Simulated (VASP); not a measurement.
Crystal: BaTe.

```
Ba Te
1.0
     4.89505    0.00000    0.00000
    -2.44752    4.23924    0.00000
     0.00000    0.00000    8.59095
Ba Te
2 2
Direct
  0.00000 0.00000 0.00000
  0.00000 0.00000 0.50000
  0.33333 0.66667 0.25000
  0.66667 0.33333 0.75000
```

- Program: VASP 6.6.1
- Task: relaxation of cell and atoms
- Functional: PBEsol
- Potentials or basis: VASP PAW PBE potentials, release 64 (Ba_sv, Te)
- Cutoff: 600 eV
- k mesh: 6 × 6 × 4
- Occupations: fermi-dirac, width 0.02 eV
- Spin: no spin polarisation

At the start: pressure -1.1 GPa; volume 44.57 Å³/atom.

**Question.** Where does the relaxation end?

**Answer.** Over 7 steps the energy falls by 5.9 meV/atom and the volume is 42.89 Å³/atom (-3.8 %); space group P6_3/mmc (No. 194, to 0.1 Å) before and after.

Step by step:
```
step  energy change (eV)  largest force (eV/Å)  pressure (GPa)  volume (Å³)
   1              0.0000                0.0000           -1.09       178.27
   2             -0.0226                0.0000            0.19       170.59
   3             -0.0233                0.0000            0.00       171.64
   4             -0.0233                0.0000           -0.02       171.77
   5             -0.0234                0.0000           -0.02       171.73
   6             -0.0234                0.0000           -0.02       171.70
   7             -0.0234                0.0000            0.01       171.54
```

Final structure:
```
Ba Te
1.0
     4.82814    0.00000    0.00000
    -2.41407    4.18130    0.00000
     0.00000    0.00000    8.49734
Ba Te
2 2
Cartesian
  0.0000 0.0000 0.0000
  0.0000 0.0000 4.2487
  0.0000 2.7875 2.1243
  2.4141 1.3938 6.3730
```

Caveat: the PAW data sets were made with another functional, which shifts forces and pressure a little.

The PBEsol cell relaxation behind this (4 atoms in its input) took 2.4 min of wall time on one MPI rank of Intel Xeon 6975P-C (Granite Rapids). Command: `mpirun -np 1 vasp_std > vasp.out`. The host was shared with other jobs, which can slow a run.
